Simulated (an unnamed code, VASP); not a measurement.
One calculation of SrO, two programs

```xyz
2
Lattice="-0.0290 2.5580 2.5580 2.5580 -0.0290 2.5580 2.5580 2.5580 -0.0290" Properties=species:S:1:pos:R:3 pbc="T T T"
Sr    0.0000    0.0000    0.0000
O     2.5435    2.5435    2.5435
```

Change from the starting cell: strained cell.

Alike in both runs: functional PBEsol; k mesh 6 × 6 × 6; occupations gaussian, width 0.02 eV; no spin polarisation.

The unnamed code relaxed the structure, and its values are those at the end. VASP's run is a single point on that final structure, the one shown.

```csv
,VASP,unnamed code
version,VASP 6.6.1,unnamed code
potentials or method,"VASP PAW PBE potentials, release 64 (Sr_sv, O)","scalar-relativistic, plane waves, PAW"
plane-wave cutoff (eV),600,600
valence electrons in the cell,16,16
```

```csv
,VASP,unnamed code,unnamed code less VASP
gap on the k mesh at the Fermi level (eV),3.13,3.18,+0.048
least direct gap on the mesh (eV),3.23,3.27,+0.038
pressure (GPa),-0.7,-1.2,-0.52
```

VASP's potentials were made for PBE, not for PBEsol, and the unnamed code warns of the same on its side. The functional is the same, so the differences come from potentials, cutoffs and numerics. The unnamed code's warnings: stress scf threshold loose.

Cost of the runs:

- unnamed code: 0.95 s of wall time on 3 threads of an Intel Xeon at 2.3 GHz, started by `dft run input.yaml --threads 3 --pin off --max-ram 6144MiB --backend cpu --events-out ev --progress --plain --runs-dir out`.

Each time is that of a single run on a shared host, so it is rough. The unnamed code's time covers its whole relaxation. The unnamed code was a development build. These times show the scale of the cost.
